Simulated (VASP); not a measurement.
WS2, 6 atoms in the cell. Symmetry: Cc, No. 9, monoclinic system. Conventional cell: a = 12.870 Å, b = 3.148 Å, c = 5.452 Å, α = 90.00°, β = 98.12°, γ = 90.00°. W (site symmetry 1) has 6 S at 2.40 Å and 6 W at 3.08 to 3.23 Å within 3.3 Å. S (site symmetry 1) has 3 W at 2.40 Å and 7 S at 3.08 to 3.22 Å within 3.3 Å. Within 3.3 Å of S (site symmetry 1) lie 3 W at 2.40 Å and 7 S at 3.08 to 3.22 Å.  This cell differs from its parent crystal: atoms displaced along a vibrational mode.

| Property | Result |
| --- | --- |
| Program | VASP 6.6.1 |
| Task | single point |
| Functional | PBEsol |
| Potentials or basis | VASP PAW PBE potentials, release 64 (W_sv, S) |
| Cutoff | 520 eV |
| k mesh | 10 × 6 × 10 |
| Occupations | gaussian, width 0.05 eV |
| Spin | no spin polarisation |
| Dipole correction | no |
| Further INCAR settings | ALGO = Normal; EDIFF = 1e-07; NBANDS = 35 |

Potentials or basis: VASP PAW PBE potentials, release 64 (W_sv, S).

The run is started by

```sh
$ cat potpaw_PBE.64/W_sv/POTCAR potpaw_PBE.64/S/POTCAR > POTCAR
$ mpirun -np 1 vasp_std > vasp.out
```

Hardware: 1 thread of Intel Xeon 8481C, on a shared host.

Task: How long does it take, and how much memory?

Result: Wall time 12 min on 1 thread of Intel Xeon 8481C (shared host), peak memory 0.58 GiB. Counts: scf iterations 16, k points 172.
